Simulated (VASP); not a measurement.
Wanted: the native input for a VASP 6.6.1 run.

```
Task                   : single point
Functional             : PBE
Dispersion             : D3(BJ)
Potentials or basis    : VASP PAW PBE potentials, release 64 (In_d, O)
Cutoff                 : 520 eV
k mesh                 : 8 × 4 × 2
Occupations            : gaussian, width 0.05 eV
Spin                   : no spin polarisation
Dipole correction      : no
Further INCAR settings : ALGO = Normal; EDIFF = 1e-06; NBANDS = 48
```

The structure of InO lies in POSCAR:

```
InO
1.0
    3.4297831875      0.0000000000      0.0000000000
    0.0000000000      5.9405587397      0.0000000000
    0.0000000000      0.0000000000     15.8520222481
In O
4 4
Direct
    0.5000000000      0.1666666667      0.5895266170
    0.0000000000      0.6666666667      0.5895266170
    0.5000000000      0.1666666667      0.4104733830
    0.0000000000      0.6666666667      0.4104733830
    0.5000000000      0.5000000000      0.6398766428
    0.0000000000      0.0000000000      0.6398766428
    0.5000000000      0.5000000000      0.3601233572
    0.0000000000      0.0000000000      0.3601233572
```

The input as run:

INCAR

```
PREC = Accurate ; ENCUT = 520
EDIFF = 1E-6 ; ISMEAR = 0
SIGMA = 0.05 ; LREAL = False
LASPH = True ; NELM = 60
ALGO = Normal ; ISIF = 2
LWAVE = False ; LCHARG = True
GGA = PE ; IVDW = 12
LELF = True ; LVHAR = True
NBANDS = 48
```

KPOINTS

```
Automatic mesh
0
Gamma
  8 4 2
```

Potentials or basis: VASP PAW PBE potentials, release 64 (In_d, O).

Launch:

```sh
$ cat potpaw_PBE.64/In_d/POTCAR potpaw_PBE.64/O/POTCAR > POTCAR
$ mpirun -np 1 vasp_std > vasp.out
```

Results of the run:

```yaml
Largest_force: 0.035 eV/Å
Band_gap_on_the_k_mesh: 0.44 eV
Dispersion_energy_per_atom: -0.144 eV
```

Caveat: there is no dipole correction, which matters where the two faces differ; spin-orbit coupling is left out, which moves the levels of the heavy elements.

It took 15 min on 1 thread of Intel Xeon 8481C (shared host), peak memory 0.62 GiB.
